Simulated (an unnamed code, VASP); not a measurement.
Hf3AlN4 in VASP and in the unnamed code

Contents of INCAR:

```
ALGO = Fast
EDIFF = 1E-6
EDIFFG = -0.01
ENCUT = 600
GGA = PE
IBRION = 2
ISIF = 3
ISMEAR = 0
LASPH = T
LCHARG = F
LREAL = F
LWAVE = F
NELM = 60
NSW = 100
PREC = Accurate
SIGMA = 0.1
```

File KPOINTS:

```
k-points
0
Gamma
  12 12 12
```

The input POSCAR:

```
Hf3AlN4
1.0
   -2.2430911253      2.2430911253      4.4417389793
    2.2430911253     -2.2430911253      4.4417389793
    2.2430911253      2.2430911253     -4.4417389793
Hf Al N
3 1 4
Direct
    0.7500000000      0.2500000000      0.5000000000
    0.2500000000      0.7500000000      0.5000000000
    0.5000000000      0.5000000000      0.0000000000
    0.0000000000      0.0000000000      0.0000000000
    0.5000000000      0.0000000000      0.5000000000
    0.0000000000      0.5000000000      0.5000000000
    0.2262160859      0.2262160859      0.0000000000
    0.7737839141      0.7737839141      0.0000000000
```

Input for the unnamed code:

```yaml
crystal:
  lattice:
    - [-2.2430911253, 2.2430911253, 4.4417389793]
    - [2.2430911253, -2.2430911253, 4.4417389793]
    - [2.2430911253, 2.2430911253, -4.4417389793]
  atoms:
    - { symbol: Hf, position: [0.75, 0.25, 0.5] }
    - { symbol: Hf, position: [0.25, 0.75, 0.5] }
    - { symbol: Hf, position: [0.5, 0.5, 0.0] }
    - { symbol: Al, position: [0.0, 0.0, 0.0] }
    - { symbol: "N", position: [0.5, 0.0, 0.5] }
    - { symbol: "N", position: [0.0, 0.5, 0.5] }
    - { symbol: "N", position: [0.2262160859, 0.2262160859, 0.0] }
    - { symbol: "N", position: [0.7737839141, 0.7737839141, 0.0] }
basis:
  ecutwfc: 420
kpoints:
  mp_grid: { grid: [12, 12, 12] }
hamiltonian:
  xc: pbe
scf:
  occupations: { method: gaussian, width: 0.1 }
output:
  forces: true
  stress: true
  eigenvalues: true
relax:
  adjacent_minimum: "off"
  f_tol: 0.01
  max_steps: 80
  cell: { stress_tol: 0.05 }
```

Alike in both runs: task relaxation of cell and atoms; functional PBE; k mesh 12 × 12 × 12; occupations gaussian, width 0.1 eV; no spin polarisation.

```csv
,VASP,unnamed code
version,VASP 6.6.1,unnamed code
potentials or method,"VASP PAW PBE potentials, release 64 (Hf_pv, Al, N)","scalar-relativistic, plane waves, PAW"
plane-wave cutoff (eV),600,420
valence electrons in the cell,53,101
```

```csv
,VASP,unnamed code,unnamed code less VASP
"gap on the k mesh at the Fermi level, each at its own relaxed structure (eV)",none,none,-
relaxed volume (Å³/atom),11.07,11.16,+0.090
relaxed length of the cell vector where the two differ most in proportion (Å),5.444,5.457,+0.0133
```

A gap of «none» marks a metal or a gap that the smearing closes. VASP's potentials hold 53 valence electrons a cell and the unnamed code's 101, so a difference there can come from the potentials and not from the codes.

Spin-orbit coupling is off throughout.

Cost of the runs:

- unnamed code: 7.8 min of wall time on 1 thread of an Intel Xeon at 2.5 GHz (Skylake/Cascade Lake), started by `dft run input.yaml --threads 1 --pin off --max-ram 2560MiB --backend cpu --events-out ev --progress --plain --runs-dir out`.

Each run was timed once on a shared host, so it is rough. The unnamed code's time covers its whole relaxation, of 5 steps. The unnamed code was a development build. These times show the scale of the cost.
